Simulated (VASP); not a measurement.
SnS2:

```
CELL_PARAMETERS angstrom
3.63900 0.00000 0.00000
-1.81950 3.15147 0.00000
0.00000 0.00000 5.86800
ATOMIC_POSITIONS crystal
Sn 0.00000 0.00000 0.00000
S 0.33333 0.66667 0.25000
S 0.66667 0.33333 0.75000
```

```yaml
Program: VASP 6.6.1
Task: relaxation of cell and atoms
Functional: PBE
Potentials_or_basis: VASP PAW PBE potentials, release 64 (Sn_d, S)
Cutoff: 500 eV
k_mesh: 6 × 6 × 4
Occupations: fermi-dirac, width 0.1 eV
Spin: no spin polarisation
```

At the start: pressure 4.2 GPa; volume 22.43 Å³/atom.

Task: How do energy, volume and symmetry change on relaxing?

Result: Over 28 steps the energy falls by 26.8 meV/atom and the volume is 26.76 Å³/atom (+19.3 %); space group P-3m1 (No. 164, to 0.1 Å) before and after.

Step by step:
```csv
step,energy change (eV),largest force (eV/Å),pressure (GPa),volume (Å³)
1,0.0000,0.2364,4.18,67.30
2,-0.0156,0.5848,-2.53,73.16
3,-0.0408,0.2480,0.14,70.46
4,-0.0456,0.1820,0.11,70.88
5,-0.0503,0.0324,0.05,71.86
6,-0.0547,0.0269,0.08,72.26
7,-0.0651,0.0078,0.19,73.47
8,-0.0751,0.0446,0.64,75.82
9,-0.0758,0.0662,0.85,76.75
10,-0.0787,0.0717,-0.05,78.39
11,-0.0787,0.0690,-0.03,78.36
12,-0.0792,0.0502,-0.06,78.56
13,-0.0795,0.0184,-0.09,78.91
14,-0.0796,0.0075,0.07,78.81
15,-0.0796,0.0048,0.05,78.82
16,-0.0796,0.0011,0.05,78.86
17,-0.0797,0.0152,0.06,78.95
18,-0.0797,0.0229,0.01,79.08
19,-0.0798,0.0385,-0.10,79.35
20,-0.0798,0.0372,-0.10,79.38
21,-0.0799,0.0334,-0.10,79.48
22,-0.0800,0.0257,-0.10,79.68
23,-0.0801,0.0101,-0.10,80.07
24,-0.0801,0.0030,-0.10,80.25
25,-0.0802,0.0100,0.00,80.22
26,-0.0802,0.0150,0.04,80.21
27,-0.0802,0.0052,0.03,80.25
28,-0.0803,0.0044,0.01,80.29
```

Final structure:
```
Sn S
1.0
     3.70179    0.00000    0.00000
    -1.85090    3.20584    0.00000
     0.00000    0.00000    6.76542
Sn S
1 2
Direct
  0.00000 0.00000 0.00000
  0.33333 0.66667 0.21838
  0.66667 0.33333 0.78162
```

Caveat: the volume moved by over 15 % at a fixed basis, so the end points are rough; this functional lacks dispersion, which binds layers or chains, so the pressure and a relaxed spacing across them are unreliable.

The PBE cell relaxation behind this (3 atoms in its input) needed 6 min on one MPI rank of Intel Xeon Platinum 8259CL (Skylake/Cascade Lake). Launch command: `mpirun -np 1 vasp_std > vasp.out`. The host was shared with other jobs.
